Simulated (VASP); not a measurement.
# Ni (Fm-3m) in VASP: notebook

Runs on Ni. Level: PBE. Tasks: single point.

All numbers are computed with VASP 6.6.1; they aren't measurements. Logs are shortened: lines on timing, memory, paths and dates and some standing lists are left out, and cuts for length are marked.

### Step 1. The cell of the first run

The structure is cubic, space group Fm-3m (No. 225). Conventional cell: a = 3.521 Å, b = 3.521 Å, c = 3.521 Å, α = 90.00°, β = 90.00°, γ = 90.00°. Ni (site symmetry m-3m) has 12 Ni at 2.49 Å within 3.3 Å.

### Step 2. Single point, PBE, collinear spin, ferromagnetic start

The input, INCAR:

```
SYSTEM = Ni
ALGO = Normal
EDIFF = 1E-6
ENCUT = 520
GGA = PE
ISIF = 2
ISMEAR = -1
ISPIN = 2
LASPH = .TRUE.
LCHARG = .TRUE.
LELF = .TRUE.
LMAXMIX = 4
LORBIT = 11
LREAL = .FALSE.
LVHAR = .TRUE.
LWAVE = .FALSE.
MAGMOM = 1
NBANDS = 15
NELM = 150
PREC = Accurate
SIGMA = 0.1
```

The input, KPOINTS:

```
k-points
0
G
  21 21 21
  0 0 0
```

The input, POSCAR:

```
Ni
1.0
    0.0000000000      1.7602627090      1.7602627090
    1.7602627090      0.0000000000      1.7602627090
    1.7602627090      1.7602627090      0.0000000000
Ni
1
Direct
    0.0000000000      0.0000000000      0.0000000000
```

Potentials or basis: VASP PAW PBE potentials, release 64 (Ni).

On the command line:

```
cat potpaw_PBE.64/Ni/POTCAR > POTCAR
mpirun -np 1 vasp_std > vasp.out
```

OUTCAR:

```text
SYSTEM = Ni
   EDIFF = 1E-6
   ENCUT = 520
   GGA = PE
   ISIF = 2
   ISMEAR = -1
   ISPIN = 2
   LASPH = .TRUE.
   LORBIT = 11
   LREAL = .FALSE.
   NELM = 150
   PREC = Accurate

 ion  position               nearest neighbor table
   1  0.000  0.000  0.000-

  LATTYP: Found a face centered cubic cell.
 ALAT       =     3.5205254180

  Lattice vectors:

 A1 = (   0.0000000000,   1.7602627090,   1.7602627090)
 A2 = (   1.7602627090,   0.0000000000,   1.7602627090)
 A3 = (   1.7602627090,   1.7602627090,   0.0000000000)

Analysis of symmetry for initial positions (statically):
=====================================================================
 Subroutine PRICEL returns:
 Original cell was already a primitive cell.

 Routine SETGRP: Setting up the symmetry group for a
 face centered cubic supercell.

 Subroutine GETGRP returns: Found 48 space group operations
 (whereof 48 operations were pure point group operations)
 out of a pool of 48 trial point group operations.

The static configuration has the point symmetry O_h .

Analysis of symmetry for dynamics (positions and initial velocities):
=====================================================================
 Subroutine PRICEL returns:
 Original cell was already a primitive cell.

 Routine SETGRP: Setting up the symmetry group for a
 face centered cubic supercell.

 Subroutine GETGRP returns: Found 48 space group operations
 (whereof 48 operations were pure point group operations)
 out of a pool of 48 trial point group operations.

The dynamic configuration has the point symmetry O_h .

Analysis of structural, dynamic, and magnetic symmetry:
=====================================================================
 Subroutine PRICEL returns:
 Original cell was already a primitive cell.

 Routine SETGRP: Setting up the symmetry group for a
 face centered cubic supercell.

 Subroutine GETGRP returns: Found 48 space group operations
 (whereof 48 operations were pure point group operations)
 out of a pool of 48 trial point group operations.

The overall configuration has the point symmetry O_h .

 Subroutine INISYM returns: Found 48 space group operations
 (whereof 48 operations are pure point group operations),
 and found     1 'primitive' translations

----------------------------------------------------------------------------------------

                                     Primitive cell

  volume of cell :      10.9084

  direct lattice vectors                    reciprocal lattice vectors
     0.000000000  1.760262709  1.760262709    -0.284048510  0.284048510  0.284048510
     1.760262709  0.000000000  1.760262709     0.284048510 -0.284048510  0.284048510
     1.760262709  1.760262709  0.000000000     0.284048510  0.284048510 -0.284048510

  length of vectors
     2.489387396  2.489387396  2.489387396     0.491986451  0.491986451  0.491986451

  position of ions in fractional coordinates (direct lattice)
     0.000000000  0.000000000  0.000000000

  ion indices of the primitive-cell ions
   primitive index   ion index
                 1           1

----------------------------------------------------------------------------------------

 KPOINTS: k-points

Automatic generation of k-mesh.
 Grid dimensions read from file:
 generate k-points for:   21   21   21

 Generating k-lattice:

  Cartesian coordinates                     Fractional coordinates (reciprocal lattice)
    -0.013526120  0.013526120  0.013526120     0.047619048  0.000000000  0.000000000
     0.013526120 -0.013526120  0.013526120     0.000000000  0.047619048  0.000000000
     0.013526120  0.013526120 -0.013526120     0.000000000  0.000000000  0.047619048

  Length of vectors
     0.023427926  0.023427926  0.023427926

  Shift w.r.t. Gamma in fractional coordinates (k-lattice)
     0.000000000  0.000000000  0.000000000

 Subroutine IBZKPT returns following result:
 ===========================================

 Found    286 irreducible k-points:

 Following reciprocal coordinates:
            Coordinates               Weight
  0.000000  0.000000  0.000000      1.000000
  0.047619  0.000000  0.000000      8.000000
  0.095238  0.000000  0.000000      8.000000
  0.142857  0.000000  0.000000      8.000000
  0.190476  0.000000  0.000000      8.000000
  0.238095  0.000000  0.000000      8.000000
[... 16 lines left out ...]
 -0.428571  0.047619  0.000000     24.000000
 -0.380952  0.047619  0.000000     24.000000
 [... further k-points ...]
   k-points           NKPTS =    286   k-points in BZ     NKDIM =    286   number of bands    NBANDS=     15
   number of dos      NEDOS =    301   number of ions     NIONS =      1
   total plane-waves  NPLWV =   8000
   dimension x,y,z NGX =    20 NGY =   20 NGZ =   20
   dimension x,y,z NGXF=    40 NGYF=   40 NGZF=   40
   ions per type =               1
   NGX,Y,Z   is equivalent  to a cutoff of  13.36, 13.36, 13.36 a.u.
   NGXF,Y,Z  is equivalent  to a cutoff of  26.71, 26.71, 26.71 a.u.
 SYSTEM =  Ni
   PREC   = accura    normal or accurate (medium, high low for compatibility)
   ISTART =      0    job   : 0-new  1-cont  2-samecut
   ICHARG =      2    charge: 1-file 2-atom 10-const
   ISPIN  =      2    spin polarized calculation?
   LNONCOLLINEAR =      F non collinear calculations
   LSORBIT =      F    spin-orbit coupling
   LASPH  =      T    aspherical Exc in radial PAW
   ENCUT  =  520.0 eV  38.22 Ry    6.18 a.u.   4.63  4.63  4.63*2*pi/ulx,y,z
   NELM   =    150;   NELMIN=  2; NELMDL= -5     # of ELM steps
   EDIFF  = 0.1E-05   stopping-criterion for ELM
   LREAL  =      F    real-space projection
   EDIFFG = 0.1E-04   stopping-criterion for IOM
   NSW    =      0    number of steps for IOM
   IBRION =     -1    ionic relax: 0-MD 1-quasi-New 2-CG
   NFREE  =      0    steps in history (QN), initial steepest desc. (CG)
   ISIF   =      2    stress and relaxation
   ISYM   =      2    0-nonsym 1-usesym 2-fastsym
   POTIM  = 0.5000    time-step for ionic-motion
   TEBEG  =    0.0;   TEEND  =   0.0 temperature during run
   PSTRESS=    0.0 pullay stress
   NELECT =      10.0000    total number of electrons
   NUPDOWN=      -1.0000    fix difference up-down
   EMIN   =  10.00;   EMAX   =-10.00  energy-range for DOS
   EFERMI =   0.00;   METHOD = LEGACY
   ISMEAR =    -1;   SIGMA  =   0.10  broadening in eV -4-tet -1-fermi 0-gaus
   EFERMI_NEDOS =   21; number of points for ismear=-14 and -15
   IALGO  =     38    algorithm
   IMIX   =      4    mixing-type and parameters
     AMIX     =   0.40;   BMIX     =  1.00
     AMIX_MAG =   1.60;   BMIX_MAG =  1.00
  volume/ion in A,a.u.               =      10.91        73.61
  Fermi-wavevector in a.u.,A,eV,Ry     =   1.590330  3.005289 34.411183  2.529151
  Thomas-Fermi vector in A             =   2.689042
   LORBIT       =     11    0 simple, 1 ext, 2 COOP (PROOUT), +10 PAW based schemes
   GGA     = PE    functional components
   LHFCALC =     F    Hartree Fock is set to
   AEXX    =    0.0000 exact exchange contribution
   IVDW    =     0    specifies the selected vdW correction
   LEPSILON=     F    determine dielectric tensor
   LRPA    =     F    only Hartree local field effects (RPA)
 spin polarized calculation
  energy-cutoff  :      520.00
  volume of cell :       10.91
 maximum number of plane-waves:       305
   NGX =  9   NGY =  9   NGZ =  9

 number of electron      10.0000010 magnetization       0.6087933

 Free energy of the ion-electron system (eV)
  ---------------------------------------------------
  ext. energy  EPLUGINS =         0.00000000
  ---------------------------------------------------
  free energy    TOTEN  =        -5.49825657 eV

  energy without entropy =       -5.44379860  energy(sigma->0) =       -5.47102758

 E-fermi :   9.3271     XC(G=0): -13.2400

 val. band max:        9.3239230021   @ k =  -0.3333   0.2381   0.0952
 cond. band min:       9.3307235337   @ k =   0.4286   0.2381   0.0476
 fundamental gap:      0.0068005317
 Fermi energy:         9.3270619789

 spin component 1

 k-point     1 :       0.0000    0.0000    0.0000
  band No.  band energies     occupation
      1       0.3464      1.00000
      2       6.9326      1.00000
      3       6.9326      1.00000
      4       6.9326      1.00000
      5       8.0892      1.00000
      6       8.0892      1.00000
      7      33.0396      0.00000
      8      36.8782      0.00000
      9      36.8782      0.00000
     10      36.8782      0.00000
     11      39.8145      0.00000
     12      39.8145      0.00000
     13      39.8145      0.00000
     14      42.7798      0.00000
     15      49.0551      0.00000
[... 397 lines left out ...]
 k-point    24 :      -0.3810    0.0476    0.0000
  band No.  band energies     occupation
      1       4.3713      1.00000
      2       6.9764      1.00000
      3       7.0281      1.00000
      4       7.5672      1.00000
      5       8.5349      0.99964
      6       8.9216      0.98295
      7      17.2913      0.00000
      8      31.0282      0.00000
      9      33.1724      0.00000
     10      34.7187      0.00000
     11      37.1088      0.00000
     12      38.6901      0.00000
     13      43.3054      0.00000
     14      51.2889      0.00000
     15      52.5216      0.00000

 [... further k-points ...]

 spin component 2

 k-point     1 :       0.0000    0.0000    0.0000
  band No.  band energies     occupation
      1       0.3136      1.00000
      2       7.6539      1.00000
      3       7.6539      1.00000
      4       7.6539      1.00000
      5       8.6728      0.99856
      6       8.6728      0.99856
      7      32.8814      0.00000
      8      36.8646      0.00000
      9      36.8646      0.00000
     10      36.8646      0.00000
     11      39.9108      0.00000
     12      39.9108      0.00000
     13      39.9108      0.00000
     14      42.6559      0.00000
     15      49.2426      0.00000
[... 397 lines left out ...]
 k-point    24 :      -0.3810    0.0476    0.0000
  band No.  band energies     occupation
      1       4.6592      1.00000
      2       7.5751      1.00000
      3       7.6381      1.00000
      4       7.8534      1.00000
      5       9.2533      0.67637
      6       9.5677      0.08270
      7      17.5634      0.00000
      8      30.9749      0.00000
      9      33.1899      0.00000
     10      34.8123      0.00000
     11      37.1469      0.00000
     12      38.7161      0.00000
     13      43.3871      0.00000
     14      51.3601      0.00000
     15      52.7838      0.00000

 [... further k-points ...]

------------------------ aborting loop because EDIFF is reached ----------------------------------------

  FORCE on cell =-STRESS in cart. coord.  units (eV):
  Direction    XX          YY          ZZ          XY          YZ          ZX
  --------------------------------------------------------------------------------------
  -------------------------------------------------------------------------------------
  Total       -0.0100088     -0.0100088     -0.0100088     -0.0000000     -0.0000000      0.0000000
  in kB       -1.4700454     -1.4700454     -1.4700454     -0.0000000     -0.0000000      0.0000000
  external PRESSURE =      -1.4700454 kB  Pullay stress =       0.0000000 kB

 VOLUME and BASIS-vectors are now :
 -----------------------------------------------------------------------------
  energy-cutoff  :      520.00
  volume of cell :       10.91
      direct lattice vectors                 reciprocal lattice vectors
     0.000000000  1.760262709  1.760262709    -0.284048510  0.284048510  0.284048510
     1.760262709  0.000000000  1.760262709     0.284048510 -0.284048510  0.284048510
     1.760262709  1.760262709  0.000000000     0.284048510  0.284048510 -0.284048510

 POSITION                                       TOTAL-FORCE (eV/Angst)
 -----------------------------------------------------------------------------------
      0.00000      0.00000      0.00000        -0.000000      0.000000     -0.000000
 -----------------------------------------------------------------------------------
    total drift:                               -0.000000     -0.000000     -0.000000

  FREE ENERGIE OF THE ION-ELECTRON SYSTEM (eV)
  ---------------------------------------------------
  free  energy   TOTEN  =        -5.4982565686 eV

  energy  without entropy=       -5.4437985999  energy(sigma->0) =       -5.47102758

 total charge

# of ion       s       p       d       tot
------------------------------------------
    1        0.496   0.495   8.314   9.305

 magnetization (x)

# of ion       s       p       d       tot
------------------------------------------
    1       -0.006  -0.024   0.651   0.620
```

Wall time 2.1 min (1 thread of Oxide Virtual Turin-like, shared host); peak memory 0.15 GiB.

What came out:

| Property | Result |
| --- | --- |
| Free energy | -5.4983 eV |
| Pressure | -0.1 GPa |
| Net moment | 0.61 μB per cell |
| Site moments | Ni +0.62 μB |
| Valence electrons inside the program's atomic spheres | Ni 9.30 |

### Step 3. Single point, PBE, collinear spin, ferromagnetic start

The input, INCAR:

```
SYSTEM = Ni
PREC = Accurate
ENCUT = 520
EDIFF = 1E-6
ISMEAR = -1
SIGMA = 0.1
LREAL = .FALSE.
LASPH = .TRUE.
NELM = 150
ALGO = Normal
ISIF = 2
LWAVE = .FALSE.
LCHARG = .FALSE.
ISPIN = 2
MAGMOM = 1 1
LORBIT = 11
LMAXMIX = 4
GGA = PE
NBANDS = 21
```

The input, KPOINTS:

```
regular mesh
0
G
  16 16 12
  0 0 0
```

The input, POSCAR:

```
Ni
1.0
    1.7602627090      1.7602627090      0.0000000000
   -1.7602627090      1.7602627090      0.0000000000
    0.0000000000      0.0000000000      3.5205254179
Ni
2
Direct
    0.0000000000      0.0000000000      0.0000000000
    0.5000000000      0.5000000000      0.5000000000
```

Potentials or basis: VASP PAW PBE potentials, release 64 (Ni).

On the command line:

```
cat potpaw_PBE.64/Ni/POTCAR > POTCAR
mpirun -np 1 vasp_std > vasp.out
```

OUTCAR:

```text
SYSTEM = Ni
   PREC = Accurate
   ENCUT = 520
   EDIFF = 1E-6
   ISMEAR = -1
   LREAL = .FALSE.
   LASPH = .TRUE.
   NELM = 150
   ISIF = 2
   ISPIN = 2
   LORBIT = 11
   GGA = PE

 ion  position               nearest neighbor table
   1  0.000  0.000  0.000-   2 2.49   2 2.49   2 2.49   2 2.49   2 2.49   2 2.49   2 2.49   2 2.49

   2  0.500  0.500  0.500-   1 2.49   1 2.49   1 2.49   1 2.49   1 2.49   1 2.49   1 2.49   1 2.49

  LATTYP: Found a simple tetragonal cell.
 ALAT       =     2.4893873964
 C/A-ratio  =     1.4142135623

  Lattice vectors:

[... 1396 lines left out ...]

 VOLUME and BASIS-vectors are now :
 -----------------------------------------------------------------------------
  energy-cutoff  :      520.00
  volume of cell :       21.82
      direct lattice vectors                 reciprocal lattice vectors
     1.760262709  1.760262709  0.000000000     0.284048510  0.284048510  0.000000000
    -1.760262709  1.760262709  0.000000000    -0.284048510  0.284048510  0.000000000
     0.000000000  0.000000000  3.520525418     0.000000000  0.000000000  0.284048510

 POSITION                                       TOTAL-FORCE (eV/Angst)
 -----------------------------------------------------------------------------------
      0.00000      0.00000      0.00000         0.000000      0.000000      0.000000
      0.00000      1.76026      1.76026        -0.000000     -0.000000     -0.000000
 -----------------------------------------------------------------------------------
    total drift:                               -0.000000      0.000000      0.000000

  FREE ENERGIE OF THE ION-ELECTRON SYSTEM (eV)
  ---------------------------------------------------
  free  energy   TOTEN  =       -10.9966076213 eV

  energy  without entropy=      -10.8880037457  energy(sigma->0) =      -10.94230568

 total charge

# of ion       s       p       d       tot
------------------------------------------
    1        0.496   0.495   8.314   9.305
    2        0.496   0.495   8.314   9.305
--------------------------------------------------
tot          0.992   0.991  16.627  18.611

 magnetization (x)

# of ion       s       p       d       tot
------------------------------------------
    1       -0.006  -0.024   0.652   0.622
    2       -0.006  -0.024   0.652   0.622
--------------------------------------------------
tot         -0.013  -0.048   1.304   1.243
```

Wall time 5.7 min (1 thread of Oxide Virtual Turin-like, shared host); peak memory 0.26 GiB.

What came out:

```yaml
Free_energy: -10.9966 eV
Pressure: -0.1 GPa
Net_moment: 1.22 μB per cell
Site_moments: Ni +0.62 μB
Valence_electrons_inside_the_program's_atomic_spheres: Ni 9.30
```

### Step 4. Single point, PBE, collinear spin, ferromagnetic start

The input, INCAR:

```
  ALGO = Normal
  EDIFF = 1E-6
  ENCUT = 520
  GGA = PE
  ISIF = 2
  ISMEAR = -1
  ISPIN = 2
  LASPH = True
  LCHARG = False
  LMAXMIX = 4
  LORBIT = 11
  LREAL = False
  LWAVE = False
  MAGMOM = 1 1
  NBANDS = 21
  NELM = 150
  PREC = Accurate
  SIGMA = 0.1
```

The input, KPOINTS:

```
k-points
0
Gamma
  16 16 12
```

POSCAR is that of step 3.

On the command line:

```
cat potpaw_PBE.64/Ni/POTCAR > POTCAR
mpirun -np 1 vasp_std > vasp.out
```

It took 5.6 min on 1 thread of Oxide Virtual Turin-like, shared host; peak memory 0.26 GiB.

It converged, with:

```yaml
Free_energy: -10.9966 eV
Pressure: -0.1 GPa
Net_moment: 1.22 μB per cell
Site_moments: Ni +0.62 μB
Valence_electrons_inside_the_program's_atomic_spheres: Ni 9.30
```

Levels at points of the mesh, in eV from the Fermi level:
Spin up:
| k point | band 7 | band 8 | band 9 | band 10 | band 11 | band 12 | band 13 | band 14 | band 15 | band 16 |
| --- | --- | --- | --- | --- | --- | --- | --- | --- | --- | --- |
| (0.00, 0.00, 0.00) | -1.24 | -1.24 | -0.53 | -0.44 | -0.44 | 2.46 | 9.21 | 14.81 | 14.81 | 19.71 |
| (0.50, 0.00, 0.00) | -1.67 | -1.67 | -1.36 | -1.36 | 0.98 | 0.98 | 11.51 | 11.51 | 12.90 | 12.90 |
| (0.50, 0.50, 0.00) | -0.44 | -0.44 | -0.44 | -0.44 | 2.46 | 2.46 | 9.21 | 9.21 | 14.81 | 14.81 |
| (0.00, 0.00, 0.50) | -1.56 | -1.56 | -1.56 | -1.56 | -0.89 | -0.89 | 19.24 | 19.24 | 19.24 | 19.24 |
| (0.50, 0.00, 0.50) | -0.58 | -0.58 | -0.58 | -0.58 | -0.28 | -0.28 | 5.67 | 5.67 | 22.20 | 22.20 |
| (0.50, 0.50, 0.50) | -1.30 | -1.30 | -0.44 | -0.44 | 7.73 | 7.73 | 7.73 | 7.73 | 9.96 | 9.96 |
Spin down:
```csv
k point,band 7,band 8,band 9,band 10,band 11,band 12,band 13,band 14
"(0.00, 0.00, 0.00)",-0.65,-0.65,0.08,0.39,0.39,2.42,9.45,14.82
"(0.50, 0.00, 0.00)",-1.12,-1.12,-0.58,-0.58,1.53,1.53,11.69,11.69
"(0.50, 0.50, 0.00)",0.39,0.39,0.39,0.39,2.42,2.42,9.45,9.45
"(0.00, 0.00, 0.50)",-0.80,-0.80,-0.80,-0.80,-0.29,-0.29,19.31,19.31
"(0.50, 0.00, 0.50)",-0.34,-0.34,0.16,0.16,0.16,0.16,6.07,6.07
"(0.50, 0.50, 0.50)",-0.75,-0.75,0.39,0.39,7.90,7.90,7.90,7.90
```
